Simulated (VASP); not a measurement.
Input of a VASP 6.6.1 run:

The input INCAR:

```
PREC = Accurate
ENCUT = 520
EDIFF = 1E-7
ISMEAR = -1
SIGMA = 0.02
LREAL = False
LASPH = True
NELM = 100
ALGO = Normal
ISIF = 2
LWAVE = False
LCHARG = False
GGA = PE
NBANDS = 45
```

File KPOINTS:

```
regular mesh
0
Gamma
  4 4 9
```

File POSCAR:

```
Si3N4
1.0
    7.6140000000      0.0000000000      0.0000000000
   -3.8070000000      6.5939174244      0.0000000000
    0.0000000000      0.0000000000      2.9123000000
Si N
6 8
Direct
    0.1739651381      0.7678529185      0.2500000000
    0.4061122196      0.1739651381      0.7500000000
    0.2321470815      0.4061122196      0.2500000000
    0.8260348619      0.2321470815      0.7500000000
    0.5938877804      0.8260348619      0.2500000000
    0.7678529185      0.5938877804      0.7500000000
    0.3333333333      0.6666666667      0.2500000000
    0.6666666667      0.3333333333      0.7500000000
    0.3297582734      0.0299120081      0.2500000000
    0.2998462654      0.3297582734      0.7500000000
    0.9700879919      0.2998462654      0.2500000000
    0.6702417266      0.9700879919      0.7500000000
    0.7001537346      0.6702417266      0.2500000000
    0.0299120081      0.7001537346      0.7500000000
```

Potentials or basis: VASP PAW PBE potentials, release 64 (Si, N).

The run is started by

```bash
$ cat potpaw_PBE.64/Si/POTCAR potpaw_PBE.64/N/POTCAR > POTCAR
$ mpirun -np 1 vasp_std > vasp.out
```

(1) Predict the pressure.

(2) What does it give for the band gap on the k mesh?

## Answers

(1) 4.0 GPa.

(2) 4.32 eV (least direct gap 4.50 eV).

Caveat: the cell stands under pressure.

Run time: the PBE single point behind this (14 atoms in its input) took 1.7 min of wall time on one MPI rank of AMD EPYC 9R45 (Zen 5). The host was shared, so the time is rough.
